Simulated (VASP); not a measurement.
TiGe8Mo3:

```xyz
12
Lattice="3.2489 -0.0169 0.0225 -0.0340 6.5607 -0.0591 0.0564 -0.0739 8.3229" Properties=species:S:1:pos:R:3 pbc="T T T"
Ti    1.9624    3.3550    4.0263
Ge   -0.0944    4.9735    5.4019
Ge    1.5348   -0.0220    1.6488
Ge    0.1771    1.6275    5.5117
Ge    1.4177    2.9975    1.0329
Ge   -0.1168    5.1375    2.8402
Ge    1.6454   -0.0837    6.9130
Ge    0.1934    1.6639    2.8106
Ge    1.6578    3.1198    7.0628
Mo    0.1031    4.8354    0.1190
Mo    1.5031   -0.1994    4.0528
Mo   -0.1080    1.6977   -0.0043
```

- Program: VASP 6.6.1
- Task: relaxation of cell and atoms
- Functional: PBE
- Potentials or basis: VASP PAW PBE potentials, release 64 (Ti_sv, Ge_d, Mo_sv)
- Cutoff: 600 eV
- k mesh: 6 × 4 × 4
- Occupations: gaussian, width 0.2 eV
- Spin: no spin polarisation

At the start: pressure 24.1 GPa; volume 14.78 Å³/atom.

Problem. How do energy, volume and symmetry change on relaxing?

Solution. Over 18 steps the energy falls by 450.5 meV/atom and the volume is 15.59 Å³/atom (+5.5 %); space group P1 (No. 1, to 0.1 Å) before, Pmmm (No. 47, to 0.1 Å).

Step by step:
```tsv
step	energy change (eV)	largest force (eV/Å)	pressure (GPa)	volume (Å³)
1	0.0000	7.2927	24.15	177.38
2	-0.4628	0.9827	-19.55	240.78
3	-3.8599	1.7940	-7.33	203.83
4	-3.8823	1.8828	-6.23	202.14
5	-3.8856	1.9502	-5.36	200.90
6	-4.7204	1.5121	-0.15	190.32
7	-4.8566	1.2109	4.29	184.21
8	-5.2073	1.0588	0.23	187.71
9	-5.2105	1.0518	-0.14	188.09
10	-5.3604	0.3383	-0.66	188.16
11	-5.3712	0.2958	-0.73	188.18
12	-5.3908	0.2097	0.94	186.10
13	-5.3909	0.2142	0.85	186.22
14	-5.4026	0.0926	-0.17	187.47
15	-5.4027	0.0904	-0.19	187.51
16	-5.4059	0.0433	-0.03	187.29
17	-5.4060	0.0463	-0.05	187.26
18	-5.4064	0.0214	0.07	187.10
```

Final structure:
```
Ti Ge Mo
1.0
     3.34444    0.00008    0.00002
    -0.00064    6.67892   -0.00059
     0.00054    0.00124    8.37626
Ti Ge Mo
1 8 3
Cartesian
  1.6726 3.3407 4.1880
  0.0015 5.0238 5.5459
  1.6714 0.0008 1.3605
  0.0016 1.6582 5.5521
  1.6700 3.3366 1.3455
  3.3437 5.0226 2.8226
  1.6722 6.6773 7.0168
  3.3429 1.6587 2.8299
  1.6735 3.3418 7.0307
  -0.0004 5.0229 0.0002
  1.6726 0.0014 4.1869
  3.3446 1.6571 8.3753
```

The PBE cell relaxation behind this (12 atoms in its input) took 60 min on 4 MPI ranks of Intel Xeon 6975P-C (Granite Rapids). Command: `mpirun -np 4 vasp_std > vasp.out`. The host was shared with other jobs.
